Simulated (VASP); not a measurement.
Set up this calculation in VASP 6.6.1, as the native input.

- Task: single point
- Functional: PBE
- Potentials or basis: VASP PAW PBE potentials, release 64 (Si, O)
- Cutoff: 520 eV
- k mesh: 1 × 1 × 1
- Occupations: fermi-dirac, width 0.3447 eV
- Spin: no spin polarisation
- Dipole correction: no
- Further INCAR settings: LREAL = Auto; ALGO = Normal; EDIFF = 1e-06; NBANDS = 82; ISYM = 0

The structure of SiO2 lies in POSCAR:

```
SiO2
1.0
    7.5629190000      0.0886260000     -0.2629410000
    0.0886260000      6.8399250000      0.1884400000
   -0.2629410000      0.1884400000      7.2065820000
Si O
8 16
Direct
   -0.0192023960      0.1760768701      0.8511104123
    0.8598392283      0.9041618597      0.1057449600
    1.1134157300      0.0409465890      0.4288411164
    0.3677618732      0.8418662604      0.9538508542
    0.4213007086      0.3186726449      0.4335109982
    0.4792769928      0.9541815993      0.5520644310
    0.2804276373      0.3880384168      0.8288163465
    0.5626424552      0.6679491044      0.2462718721
    0.3412398942      0.4149969694      0.6189456985
    0.7228682059      0.7521850184      0.1557947920
    0.2652963518      0.8975664019      0.4884842600
    0.3014939481      0.1434731668      0.9510565531
    0.3061163739      0.6036864713      0.9635000152
    0.5094749735      0.4366878748      0.2588407925
    0.8399683851      1.0065561921      0.8903210535
    0.4418484048      0.8822571598      0.1623961987
    1.0213746593      0.1184251087      0.6383346844
    1.0828808063      0.3939290809      0.9149131677
    0.8092502284      0.0788193759      0.1893747051
    1.0418510291      0.8493424266      0.2400149287
    0.2147742771      0.2240478874      0.3302943586
    0.6083764078      0.7370207734      0.4891542074
    0.5429846021      0.9129581262      0.7724333234
    0.5757182050      0.1792179962      0.5368220443
```

These files were run (other wordings do the same):

INCAR

```
SYSTEM = SiO2
  PREC = Accurate
  ENCUT = 520
  EDIFF = 1E-6
  ISMEAR = -1
  SIGMA = 0.3447
  LREAL = Auto
  LASPH = .True.
  NELM = 80
  ALGO = Normal
  ISIF = 2
  LWAVE = .False.
  LCHARG = .False.
  GGA = PE
  NBANDS = 82
  ISYM = 0
```

KPOINTS

```
regular mesh
0
Gamma
  1 1 1
  0 0 0
```

Potentials or basis: VASP PAW PBE potentials, release 64 (Si, O).

Command:

```bash
$ cat potpaw_PBE.64/Si/POTCAR potpaw_PBE.64/O/POTCAR > POTCAR
$ mpirun -np 1 vasp_gam > vasp.out
```

Results of the run:

```yaml
Pressure: -1.1 GPa
Largest_force: 13.319 eV/Å
Band_gap_on_the_k_mesh: 0.92 eV
```

Caveat: the k points lie up to 0.92 Å⁻¹ apart.

Wall time 48 s on 1 thread of Intel Xeon 6975P-C, on a shared host, peak memory 0.35 GiB.
